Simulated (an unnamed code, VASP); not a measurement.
# One calculation of In3Se, two programs

INCAR

```
ALGO     = Normal         # electronic algorithm
EDIFF    = 1E-6           # SCF threshold, eV
ENCUT    = 500            # plane-wave cutoff, eV
GGA      = PS             # functional
GGA_COMPAT= False        
ISIF     = 2              # what is computed and relaxed
ISMEAR   = 0              # smearing method
IVDW     = 12             # dispersion correction
LASPH    = True           # aspherical terms in the spheres
LCHARG   = False          # write CHGCAR
LREAL    = False          # projectors in reciprocal space
LWAVE    = False          # write WAVECAR
NBANDS   = 30             # bands
NELM     = 120            # most SCF steps
PREC     = Accurate       # precision mode
SIGMA    = 0.15           # smearing width, eV
```

File KPOINTS:

```
k-points
0
Gamma
  10 10 10
```

POSCAR

```
In3Se
1.0
    4.5878535042      0.0000000000      0.0000000000
    0.0000000000      4.5878535042      0.0000000000
    0.0000000000      0.0000000000      4.5878535042
In Se
3 1
Direct
    0.0000000000      0.5000000000      0.5000000000
    0.5000000000      0.0000000000      0.5000000000
    0.5000000000      0.5000000000      0.0000000000
   -0.0770629207      0.0770629207      0.0000000000
```

Input for the unnamed code:

```yaml
crystal:
  lattice:
    - [4.5878535042, 0.0, 0.0]
    - [0.0, 4.5878535042, 0.0]
    - [0.0, 0.0, 4.5878535042]
  atoms:
    - { symbol: In, position: [0.0, 0.5, 0.5] }
    - { symbol: In, position: [0.5, 0.0, 0.5] }
    - { symbol: In, position: [0.5, 0.5, 0.0] }
    - { symbol: Se, position: [-0.0770629207, 0.0770629207, 0.0] }
basis:
  ecutwfc: 420
kpoints:
  mp_grid: { grid: [10, 10, 10] }
hamiltonian:
  xc: pbesol
  dispersion: d3bj
scf:
  occupations: { method: gaussian, width: 0.15 }
output:
  forces: true
  stress: true
  eigenvalues: true
```

Change from the starting cell: all Se atoms moved -0.500 Å, as atom 4 along Cartesian [1 -1 0].

Alike in both runs: task single point; functional PBEsol; dispersion D3(BJ); k mesh 10 × 10 × 10; occupations gaussian, width 0.15 eV; no spin polarisation.

```csv
,VASP,unnamed code
version,VASP 6.6.1,unnamed code
potentials or method,"VASP PAW PBE potentials, release 64 (In_d, Se)","scalar-relativistic, plane waves, PAW"
plane-wave cutoff (eV),500,420
valence electrons in the cell,45,55
```

```csv
,VASP,unnamed code,unnamed code less VASP
gap on the k mesh at the Fermi level (eV),none,none,-
pressure (GPa),1.6,1.6,-0.01
"traceless stress, the component that is largest in VASP (GPa)",0.42,0.42,0.000
rms of the force components (eV/Å),0.328,0.323,-0.0050
```

VASP's potentials were made for PBE, not for PBEsol. Atom by atom the forces differ by 0.005 eV/Å (rms over components). A gap of «none» marks a metal or a gap that the smearing closes. VASP's potentials hold 45 valence electrons a cell and the unnamed code's 55, so a difference there can come from the potentials and not from the codes.

How long it took:

- unnamed code: 23 s of wall time on 1 thread of an Intel Xeon 6975P-C (Granite Rapids), started by `dft run input.yaml --threads 1 --pin off --max-ram 2560MiB --backend cpu --events-out ev --progress --plain --runs-dir out`.

Each time is that of a single run on a shared host, so it is rough. A run may also have computed things that aren't shown. The unnamed code was a development build. These times show the scale of the cost.
